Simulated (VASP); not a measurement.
Runs of VASP 6.6.1 on Ni. The structure is that of space group Pm-3m (No. 221), or close to it. The cells are those of the table. This isn't the form of Ni at room conditions, which is fcc.

```tsv
cell	gap on the mesh (eV)	pressure (GPa)
a = 2.398 Å, 1 atom	none	-4.4
a = 2.367 Å, 1 atom	none	-0.1
a = 2.458 Å, 1 atom	none	-10.5
a = 2.335 Å, 1 atom	none	(b)
a = 2.302 Å, 1 atom	none	12.4
a = 2.428 Å, 1 atom	none	(a)
```

Alike in all rows: task single point; level BLYP; potentials or basis VASP PAW PBE potentials, release 64 (Ni); no spin polarisation; k mesh 15 × 15 × 15; cutoff (eV) 600; smearing fermi-dirac 0.1 eV.

**Question.** Estimate the missing entries.

**Answer.** (a) -7.8; (b) 5.4.

Caveats: the PAW data sets were made with another functional, which shifts forces and pressure a little; the run has no spin polarisation; the cell stands under tension (at least some runs); the cell stands under pressure (at least some runs).

A gap of «none» marks levels without a gap at the run's occupations.

Time and hardware: 6 timed runs behind this (BLYP single point) took 10 to 12 s of wall time each (median 12 s), on one MPI rank of Intel Xeon Platinum 8375C (Ice Lake). Launch command: `mpirun -np 1 vasp_std > vasp.out`. The hosts were shared with other jobs, which can slow a run.
